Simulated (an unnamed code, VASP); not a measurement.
# B2N3O in VASP and in the unnamed code

```
B N O
1.0
     4.06783    0.00000    0.00000
     0.00000    4.06783    0.00000
     0.00000    0.00000    3.57147
B N O
2 3 1
Direct
  0.50000 0.00000 0.50000
  0.00000 0.50000 0.50000
  0.50000 0.00000 0.00000
  0.00000 0.50000 0.00000
  0.50000 0.50000 0.00000
  0.00000 0.00000 0.50000
```

Alike in both runs: task relaxation of cell and atoms; functional PBE; k mesh 4 × 4 × 6; occupations gaussian, width 0.1 eV; collinear spin.

|  | VASP | unnamed code |
| --- | --- | --- |
| version | VASP 6.6.1 | unnamed code |
| potentials or method | VASP PAW PBE potentials, release 64 (B, N, O), cutoff 600 eV | scalar-relativistic, plane waves, PAW |
| valence electrons in the cell | 27 | 27 |

|  | VASP | unnamed code | unnamed code less VASP |
| --- | --- | --- | --- |
| gap on the k mesh at the Fermi level, each at its own relaxed structure (eV) | none | none | - |
| net moment per atom (μB) | 0.00 | 0.13 | +0.129 |
| size of the moment on the site where the two differ most (μB) | 0.00 | 0.72 | +0.721 |
| relaxed volume (Å³/atom) | 8.18 | 8.46 | +0.278 |
| relaxed length of the cell vector where the two differ most in proportion (Å) | 4.241 | 4.323 | +0.0813 |

The net moments are unlike, so the other rows may belong to different states. Site moments also hang on the region over which each program counts them. A gap of «none» marks a metal or a gap that the smearing closes. The unnamed code's warnings: seeded moment not kept.

The k mesh is coarse, so the values compare programs but aren't converged. Noted on VASP's run: the volume moved by over 15 %.

Time and hardware:

|  | VASP | unnamed code |
| --- | --- | --- |
| wall time | not given | 90 s |
| run on | 1 core | 1 thread |
| processor | virtual AMD Turin | Intel Xeon at 2.7 GHz |
| launch command | `mpirun -np 1 vasp_std > vasp.out` | `dft run input.yaml --threads 1 --pin off --max-ram 2560MiB --backend cpu --events-out ev --progress --plain --runs-dir out` |

Each time is that of a single run on a host shared with other jobs, which can slow it. The unnamed code's time covers its whole relaxation, of 13 steps. The unnamed code was a development build. These times show the scale of the cost.
